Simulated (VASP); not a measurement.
Write the native input for VASP 6.6.1 that does the following.

- Task: single point
- Functional: PBE
- Potentials or basis: VASP PAW PBE potentials, release 64 (Be)
- Cutoff: 600 eV
- k mesh: 11 × 11 × 7
- Occupations: methfessel-paxton, width 0.025 eV
- Spin: no spin polarisation
- Dipole correction: no
- Further INCAR settings: ALGO = Normal; EDIFF = 1e-06; NBANDS = 9

The structure of Be lies in POSCAR:

```
Be
1.0
    2.2853000000      0.0000000000      0.0000000000
   -1.1426500000      1.9791300000      0.0000000000
    0.0000000000      0.0000000000      3.5842000000
Be
2
Direct
    0.3333333333      0.6666666667      0.2500000000
    0.6666666667      0.3333333333      0.7500000000
```

The input as run:

INCAR

```
SYSTEM = Be
PREC = Accurate ; ENCUT = 600
EDIFF = 1E-6 ; ISMEAR = 1
SIGMA = 0.025 ; LREAL = .False.
LASPH = .True. ; NELM = 120
ALGO = Normal ; ISIF = 2
LWAVE = .False. ; LCHARG = .True.
GGA = PE ; LELF = .True.
LVHAR = .True. ; NBANDS = 9
GGA_COMPAT = .False.
```

KPOINTS

```
regular mesh
0
Gamma
  11 11 7
  0 0 0
```

Potentials or basis: VASP PAW PBE potentials, release 64 (Be).

Command:

```console
$ cat potpaw_PBE.64/Be/POTCAR > POTCAR
$ mpirun -np 1 vasp_std > vasp.out
```

It gave:

| Item | Value |
| --- | --- |
| Pressure | -2.8 GPa |
| Band gap on the k mesh | zero (bands 2 and 3 overlap by 0.39 eV) |

Run time: 8.9 s on 1 thread of Intel(R) Xeon(R) Processor (Emerald Rapids), with other jobs on the host, peak memory 0.13 GiB.
